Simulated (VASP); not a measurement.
Input of a VASP 6.6.1 run:

File INCAR:

```
PREC = Accurate
ENCUT = 400
EDIFF = 1E-6
ISMEAR = -1
SIGMA = 0.2421
LREAL = Auto
LASPH = T
NELM = 120
ALGO = Normal
ISIF = 2
LWAVE = F
LCHARG = F
GGA = PE
ISYM = -1
NBANDS = 92
GGA_COMPAT = F
```

Contents of KPOINTS:

```
explicit points
1
Reciprocal
  0.25000000   0.25000000   0.25000000 1
```

File POSCAR:

```
Ta2Co7Ni7
1.0
    5.6289370000      0.2476520000      0.1288210000
    0.2476520000      5.7582790000     -0.1194910000
    0.1288210000     -0.1194910000      5.9706240000
Co Ni Ta
7 7 2
Direct
    0.6232182029      0.2881294276      0.5759167352
    0.4853699856      0.4029573959      0.9694283102
    0.1535847205      0.7093917890      0.1123884199
    0.5633320207      0.6630664037      0.6151312616
    0.8758898196      1.0450676528      0.8871712867
    0.1311340463      0.7081313351      0.7230620288
    0.3195779895      0.5051406275      0.3673899751
    0.4927746406      0.9123081858      0.8730924767
    0.6211008464      0.7830465533      0.2451263358
    0.2835850150      0.9476714065      0.4295114713
    0.8606976887      0.4776039084     -0.0316922600
    0.8616987512      0.4794814363      0.4068783801
    0.6922128847      0.1781822708      0.1663400043
    0.8798367426      0.9569746373      0.4821474954
    0.1141635199      0.2766727803      0.6808452933
    1.1564979339      0.2194862924      0.1636050798
```

Potentials or basis: VASP PAW PBE potentials, release 64 (Co, Ni, Ta_pv).

The run is started by

```bash
$ cat potpaw_PBE.64/Co/POTCAR potpaw_PBE.64/Ni/POTCAR potpaw_PBE.64/Ta_pv/POTCAR > POTCAR
$ mpirun -np 1 vasp_std > vasp.out
```

Q: What does it give for the pressure?

A: 11.3 GPa.

Q: What does it give for the band gap on the k mesh?

A: Zero (an odd number of electrons rules out a gap without spin polarisation).

Q: Estimate the largest force.

A: 4.860 eV/Å.

Forces on the atoms (eV/Å):
```
Co  -2.332 -3.309  2.543
Co  -3.274  1.582 -2.184
Co  -0.698  1.207 -0.758
Co  -0.063  0.371  0.275
Co   1.523 -2.577 -2.489
Co   0.020  0.287 -0.244
Co   0.790  0.526  1.301
Ni  -1.231  1.965  1.578
Ni  -0.010 -0.448 -1.723
Ni   1.595 -0.618  0.912
Ni   0.038  1.918 -0.195
Ni   2.870  2.157 -2.242
Ni  -1.458 -0.380  4.621
Ni  -0.462 -0.831 -0.067
Ta   2.551  0.340 -0.509
Ta   0.141 -2.189 -0.819
```

Caveat: the atoms stand as in a frame of molecular dynamics; spin-orbit coupling is left out, which moves the levels of the heavy elements; the run has no spin polarisation. Spin polarisation is off, so any magnetic state and its effect on volume and gap are missing.

The PBE single point behind this (16 atoms in its input) took 1.8 min of wall time on one MPI rank of Intel Xeon Platinum 8259CL (Skylake/Cascade Lake). The host was shared with other jobs.
